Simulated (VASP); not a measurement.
Write the native input for VASP 6.6.1 that does the following.

```yaml
Task: single point
Functional: HSE06
Potentials_or_basis: VASP PAW PBE potentials, release 64 (Li_sv, H)
Cutoff: 520 eV
k_mesh: 8 × 8 × 8
Occupations: gaussian, width 0.01 eV
Spin: no spin polarisation
Dipole_correction: no
Grid_for_exact_exchange_PRECFOCK: Normal
Further_INCAR_settings: ALGO = Normal; EDIFF = 1e-07; NBANDS = 9
Share_of_exact_exchange: 0.25
Screening_parameter: 0.2079 1/Å
```

LiH:

```xyz
2
Lattice="0.0000 1.9985 1.9985 1.9985 0.0000 1.9985 1.9985 1.9985 0.0000" Properties=species:S:1:pos:R:3 pbc="T T T"
Li    0.0000    0.0000    0.0000
H     1.9985    1.9985    1.9985
```

One way to write it, as run:

POSCAR

```
LiH
1.0
    0.0000000000      1.9984726947      1.9984726947
    1.9984726947      0.0000000000      1.9984726947
    1.9984726947      1.9984726947      0.0000000000
Li H
1 1
Direct
    0.0000000000      0.0000000000      0.0000000000
    0.5000000000      0.5000000000      0.5000000000
```

INCAR.step1

```
ALGO = Normal ; EDIFF = 1E-5
ENCUT = 520 ; GGA = PE
ISIF = 2 ; ISMEAR = 0
LASPH = T ; LCHARG = F
LREAL = F ; LWAVE = T
NBANDS = 9 ; NELM = 100
PREC = Accurate ; SIGMA = 0.01
```

INCAR.step2

```
ALGO = Normal ; EDIFF = 1E-7
ENCUT = 520 ; GGA = PE
HFSCREEN = 0.2079 ; ISIF = 2
ISMEAR = 0 ; ISTART = 1
LASPH = T ; LCHARG = F
LHFCALC = T ; LREAL = F
LWAVE = F ; NBANDS = 9
NELM = 100 ; PREC = Accurate
PRECFOCK = Normal ; SIGMA = 0.01
```

KPOINTS

```
k-points
0
Gamma
  8 8 8
```

Potentials or basis: VASP PAW PBE potentials, release 64 (Li_sv, H).

The run is started by

```sh
$ cat potpaw_PBE.64/Li_sv/POTCAR potpaw_PBE.64/H/POTCAR > POTCAR
$ cp INCAR.step1 INCAR
$ mpirun -np 1 vasp_std > vasp.out
$ cp INCAR.step2 INCAR
$ mpirun -np 1 vasp_std > vasp.out
```

Results of the run:

* Band gap on the k mesh: 3.96 eV

It took 2.8 min on 1 thread of Intel(R) Xeon(R) Platinum 8488C (Sapphire Rapids) (shared host), peak memory 0.24 GiB.
